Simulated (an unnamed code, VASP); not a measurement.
# C: VASP beside the unnamed code

```xyz
4
Lattice="2.4938 0.0000 0.0000 -1.2469 2.1597 0.0000 0.0000 0.0000 4.2314" Properties=species:S:1:pos:R:3 pbc="T T T"
C     0.0000    1.4398   -0.0017
C     1.2469    0.7199    2.1140
C     0.0000    1.4398    1.5843
C     1.2469    0.7199    3.7000
```

Change from the starting cell: strained cell.

Alike in both runs: functional r2SCAN; k mesh 9 × 9 × 6; occupations gaussian, width 0.02 eV; no spin polarisation.

The unnamed code relaxed the structure, and its values are those at the end. VASP's run is a single point on that final structure, the one shown.

|  | VASP | unnamed code |
| --- | --- | --- |
| version | VASP 6.6.1 | unnamed code |
| potentials or method | VASP PAW PBE potentials, release 64 (C_h) | scalar-relativistic, plane waves, PAW |
| plane-wave cutoff (eV) | 1430 | 500 |
| valence electrons in the cell | 16 | 16 |

The unnamed code gave:

| Property | Result |
| --- | --- |
| gap on the k mesh at the Fermi level (eV) | 3.64 |
| least direct gap on the mesh (eV) | 5.06 |
| pressure (GPa) | -3.1 |

Which values does VASP return?

gap on the k mesh at the Fermi level (eV): 3.62; least direct gap on the mesh (eV): 5.07; pressure (GPa): -3.7.

VASP's potentials were made for PBE, not for r2SCAN. The unnamed code's warnings: stress scf threshold loose.

Cost of the runs:

- unnamed code: 2.2 s of wall time on 4 threads of an Intel Xeon Platinum 8488C (Sapphire Rapids), started by `dft run input.yaml --threads 4 --pin off --max-ram 10240MiB --backend cpu --events-out ev --progress --plain --runs-dir out`.

Each run was timed once on a shared host, so it is rough. The unnamed code's time covers its whole relaxation, of 3 steps. The unnamed code was a development build.
